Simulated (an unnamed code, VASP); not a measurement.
# CO2 in VASP and in the unnamed code

The input POSCAR:

```
CO2
1.0
   -1.9741685552      1.9741685552      2.9967129361
    1.9741685552     -1.9741685552      2.9967129361
    1.9741685552      1.9741685552     -2.9967129361
C O
2 4
Direct
    0.0000000000      0.0000000000      0.0000000000
    0.7500000000      0.2500000000      0.5000000000
    0.3750000000      0.2923507873      0.4173507873
    0.7076492127      0.1250000000      0.0826492127
    0.8750000000      0.9576492127      0.5826492127
    0.0423507873      0.6250000000      0.9173507873
```

The input INCAR.step1:

```
SYSTEM = CO2
ALGO     = Normal         ! electronic algorithm
EDIFF    = 1E-4           ! SCF threshold, eV
ENCUT    = 520            ! plane-wave cutoff, eV
GGA      = PE             ! functional
ISMEAR   = 0              ! smearing method
LASPH    = .True.         ! aspherical terms in the spheres
LCHARG   = .False.        ! write CHGCAR
LREAL    = .False.        ! projectors in reciprocal space
LWAVE    = .True.         ! write WAVECAR
NBANDS   = 25             ! bands
NELM     = 80             ! most SCF steps
PREC     = Accurate       ! precision mode
SIGMA    = 0.01           ! smearing width, eV
```

File INCAR.step2:

```
SYSTEM = CO2
ALGO     = Normal         ! electronic algorithm
EDIFF    = 1E-6           ! SCF threshold, eV
ENCUT    = 520            ! plane-wave cutoff, eV
ISIF     = 2              ! what is computed and relaxed
ISMEAR   = 0              ! smearing method
ISTART   = 1            
LASPH    = .True.         ! aspherical terms in the spheres
LCHARG   = .False.        ! write CHGCAR
LMIXTAU  = .True.       
LREAL    = .False.        ! projectors in reciprocal space
LWAVE    = .False.        ! write WAVECAR
METAGGA  = R2SCAN         ! meta-GGA
NBANDS   = 25             ! bands
NELM     = 80             ! most SCF steps
PREC     = Accurate       ! precision mode
SIGMA    = 0.01           ! smearing width, eV
```

Contents of KPOINTS:

```
k-points
0
Gamma
  8 8 8
  0 0 0
```

Input for the unnamed code:

```yaml
crystal:
  lattice:
    - [-1.9741685552, 1.9741685552, 2.9967129361]
    - [1.9741685552, -1.9741685552, 2.9967129361]
    - [1.9741685552, 1.9741685552, -2.9967129361]
  atoms:
    - { symbol: C, position: [0.0, 0.0, 0.0] }
    - { symbol: C, position: [0.75, 0.25, 0.5] }
    - { symbol: O, position: [0.375, 0.2923507873, 0.4173507873] }
    - { symbol: O, position: [0.7076492127, 0.125, 0.0826492127] }
    - { symbol: O, position: [0.875, 0.9576492127, 0.5826492127] }
    - { symbol: O, position: [0.0423507873, 0.625, 0.9173507873] }
kpoints:
  mp_grid: { grid: [8, 8, 8] }
hamiltonian:
  xc: r2scan
scf:
  occupations: { method: fixed }
  n_extra_bands: 5
output:
  forces: true
  stress: true
  eigenvalues: true
```

Alike in both runs: task single point; functional r2SCAN; k mesh 8 × 8 × 8; no spin polarisation.

```csv
,VASP,unnamed code
version,VASP 6.6.1,unnamed code
potentials or method,"VASP PAW PBE potentials, release 64 (C, O)","plane waves, PAW"
plane-wave cutoff (eV),520,500
occupations,"gaussian, width 0.01 eV",fixed
valence electrons in the cell,32,32
```

VASP gave:

| Item | Value |
| --- | --- |
| gap on the k mesh at the Fermi level (eV) | 8.36 |
| pressure (GPa) | -5.9 |
| traceless stress, the component that is largest in VASP (GPa) | 0.15 |
| rms of the force components (eV/Å) | 0.138 |

Task: Estimate the unnamed code's values.

Result: gap on the k mesh at the Fermi level (eV): 8.48; pressure (GPa): -8.0; traceless stress, the component that is largest in VASP (GPa): 0.42; rms of the force components (eV/Å): 0.197.

VASP's potentials were made for PBE, not for r2SCAN. Atom by atom the forces differ by 0.060 eV/Å (rms over components).

Time and hardware:

|  | VASP | unnamed code |
| --- | --- | --- |
| wall time | not given | 2.9 s |
| run on | 1 core | 2 threads |
| processor | Intel Xeon 6975P-C (Granite Rapids) | Intel Xeon 6975P-C (Granite Rapids) |
| launch command | `mpirun -np 1 vasp_std > vasp.out` | `dft run input.yaml --threads 2 --pin off --max-ram 3686MiB --backend cpu --events-out ev --progress --plain --runs-dir out` |

Each run was timed once on a host shared with other jobs, which can slow it. A time includes anything else that the run computed. The unnamed code was a development build.
